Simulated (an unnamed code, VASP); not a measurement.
# One calculation of BiIr, two programs

File INCAR:

```
PREC = Accurate ; ENCUT = 520
EDIFF = 1E-6 ; ISMEAR = -1
SIGMA = 0.03 ; LREAL = False
LASPH = True ; NELM = 80
ALGO = Normal ; ISIF = 2
LWAVE = False ; LCHARG = False
GGA = PE ; NBANDS = 19
```

KPOINTS

```
Automatic mesh
0
Gamma
  11 11 11
```

Contents of POSCAR:

```
BiIr
1.0
    0.0000000000      3.0050435135      3.0050435135
    3.0050435135      0.0000000000      3.0050435135
    3.0050435135      3.0050435135      0.0000000000
Ir Bi
1 1
Direct
    0.0000000000      0.0000000000      0.0000000000
    0.2500000000      0.2500000000      0.2500000000
```

Input for the unnamed code:

```yaml
crystal:
  lattice:
    - [0.0, 3.0050435135, 3.0050435135]
    - [3.0050435135, 0.0, 3.0050435135]
    - [3.0050435135, 3.0050435135, 0.0]
  atoms:
    - { symbol: Ir, position: [0.0, 0.0, 0.0] }
    - { symbol: Bi, position: [0.25, 0.25, 0.25] }
kpoints:
  mp_grid: { grid: [11, 11, 11] }
scf:
  occupations: { method: fermi_dirac, width: 0.03 }
hamiltonian:
  xc: pbe
  pseudopotentials: { kind: all_electron, lapw: { basis_error: 0.001 } }
output:
  forces: true
  stress: true
  eigenvalues: true
```

Change from the starting cell: volume scaled by 0.9405.

Alike in both runs: task single point; functional PBE; k mesh 11 × 11 × 11; occupations fermi-dirac, width 0.03 eV; no spin polarisation.

|  | VASP | unnamed code |
| --- | --- | --- |
| version | VASP 6.6.1 | unnamed code |
| potentials or method | VASP PAW PBE potentials, release 64 (Ir, Bi_d), cutoff 520 eV | all-electron LAPW, scalar-relativistic |

|  | VASP | unnamed code | unnamed code less VASP |
| --- | --- | --- | --- |
| pressure (GPa) | 6.2 | 6.1 | -0.08 |

The unnamed code ran all-electron here, and VASP with PAW potentials.

Spin-orbit coupling is off throughout.

Time and hardware:

- unnamed code: 46 s of wall time on 1 thread of an Intel Xeon Platinum 8488C (Sapphire Rapids), started by `dft run input.yaml --threads 1 --pin off --max-ram 2048MiB --backend cpu --events-out ev --progress --plain --runs-dir out`.

Each time is that of a single run on a shared host, so it is rough. A time includes anything else that the run computed. The unnamed code was a development build. These times show the scale of the cost.
